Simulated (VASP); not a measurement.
A run of VASP 6.6.1 is set up as follows.

INCAR

```
ALGO = Fast
DIPOL = 0.5 0.5 0.500
EDIFF = 1E-6
ENCUT = 520
GGA = PS
IDIPOL = 3
ISIF = 2
ISMEAR = 0
ISYM = 0
LASPH = T
LCHARG = F
LDIPOL = T
LREAL = F
LWAVE = F
NBANDS = 38
NELM = 60
PREC = Accurate
SIGMA = 0.1
```

Contents of KPOINTS:

```
k-points
0
Gamma
  10 5 1
```

The input POSCAR:

```
Na
1.0
    3.7241712022      0.0000000000      0.0000000000
   -1.8620856011      6.8454848088      0.0000000000
    0.0000000000      0.0000000000     19.0086195710
Na
8
Direct
    0.7822352067      0.5644704135      0.2630385642
    0.0507334664      0.1014669327      0.2879818733
    0.3932247644      0.7864495289      0.4126984184
    0.6617230241      0.3234460481      0.4376417274
    0.0042143221      0.0084286443      0.5623582726
    0.2727125818      0.5454251635      0.5873015816
    0.6152038799      0.2304077597      0.7120181267
    0.8837021395      0.7674042789      0.7369614358
```

Potentials or basis: VASP PAW PBE potentials, release 64 (Na_pv).

The run is started by

```sh
$ cat potpaw_PBE.64/Na_pv/POTCAR > POTCAR
$ mpirun -np 1 vasp_std > vasp.out
```

Question: What does it give for the largest force?

Answer: 0.039 eV/Å.

Question: Predict the band gap on the k mesh.

Answer: Zero (bands 28 and 29 overlap by 2.32 eV).

Forces in eV/Å, atoms in the order of the input:
```
Na   0.000  0.022  0.032
Na   0.001 -0.016  0.006
Na   0.000  0.006  0.004
Na   0.000 -0.006 -0.006
Na   0.000  0.006  0.006
Na   0.000 -0.006 -0.004
Na   0.000  0.016 -0.006
Na   0.000 -0.021 -0.032
```

Caveat: the PAW data sets were made with another functional, which shifts forces and pressure a little.

Time and hardware: the PBEsol single point behind this (8 atoms in its input) took 10 min of wall time on one MPI rank of Intel Xeon Platinum 8375C (Ice Lake). The host was shared with other jobs, which can slow a run.
